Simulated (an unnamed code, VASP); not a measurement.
## Two plane-wave programs on GePd

Contents of INCAR:

```
SYSTEM = GePd
PREC = Accurate
ENCUT = 500
EDIFF = 1E-6
ISMEAR = -1
SIGMA = 0.05
LREAL = .FALSE.
LASPH = .TRUE.
NELM = 120
ALGO = Normal
ISIF = 2
LWAVE = .FALSE.
LCHARG = .FALSE.
GGA = RP
NBANDS = 19
GGA_COMPAT = .FALSE.
```

Contents of KPOINTS:

```
Automatic mesh
0
G
  8 8 8
  0 0 0
```

The input POSCAR:

```
GePd
1.0
    3.1716700000      0.0000000000      0.0000000000
    0.0000000000      3.1716700000      0.0000000000
    0.0000000000      0.0000000000      3.1716700000
Ge Pd
1 1
Direct
    0.0000000000      0.0000000000      0.0000000000
    0.5000000000      0.5000000000      0.5000000000
```

input.yaml

```yaml
crystal:
  lattice:
    - [3.17167, 0.0, 0.0]
    - [0.0, 3.17167, 0.0]
    - [0.0, 0.0, 3.17167]
  atoms:
    - { symbol: Ge, position: [0.0, 0.0, 0.0] }
    - { symbol: Pd, position: [0.5, 0.5, 0.5] }
hamiltonian:
  xc: rpbe
  pseudopotentials: { kind: paw }
kpoints:
  mp_grid: { grid: [8, 8, 8] }
  band_path:
    path:
      - [[0.0, 0.0, 0.0], [0.0, 0.5, 0.0], [0.5, 0.5, 0.0], [0.0, 0.0, 0.0], [0.5, 0.5, 0.5], [0.0, 0.5, 0.0]]
      - [[0.5, 0.5, 0.0], [0.5, 0.5, 0.5]]
    npoints: 14
scf:
  occupations: { method: fermi_dirac, width: 0.05 }
  n_extra_bands: 6
output:
  forces: true
  stress: true
  eigenvalues: true
  fatbands: false
```

Alike in both runs: functional RPBE; k mesh 8 × 8 × 8; occupations fermi-dirac, width 0.05 eV; no spin polarisation.

```csv
,VASP,unnamed code
version,VASP 6.6.1,unnamed code
potentials or method,"VASP PAW PBE potentials, release 64 (Ge_d, Pd)",unnamed-code PAW
plane-wave cutoff (eV),500,420
valence electrons in the cell,24,32
task,single point,band structure
```

```csv
,VASP,unnamed code,unnamed code less VASP
gap on the k mesh at the Fermi level (eV),none,none,-
pressure (GPa),3.5,3.4,-0.05
```

VASP's potentials were made for PBE, not for RPBE. A gap of «none» marks a metal or a gap that the smearing closes. VASP's potentials hold 24 valence electrons a cell and the unnamed code's 32, so a difference there can come from the potentials and not from the codes.

Time and hardware:

|  | VASP | unnamed code |
| --- | --- | --- |
| wall time | not given | 1.3 s |
| run on | 1 core | 2 threads |
| processor | Intel Xeon 8481C | Arm Neoverse V2 |
| launch command | `mpirun -np 1 vasp_std > vasp.out` | `dft run input.yaml --threads 2 --pin off --max-ram 5632MiB --backend cpu --events-out ev --progress --plain --runs-dir out` |

Each time is that of a single run on a shared host, so it is rough. A run may also have computed things that aren't shown. The unnamed code was a development build.
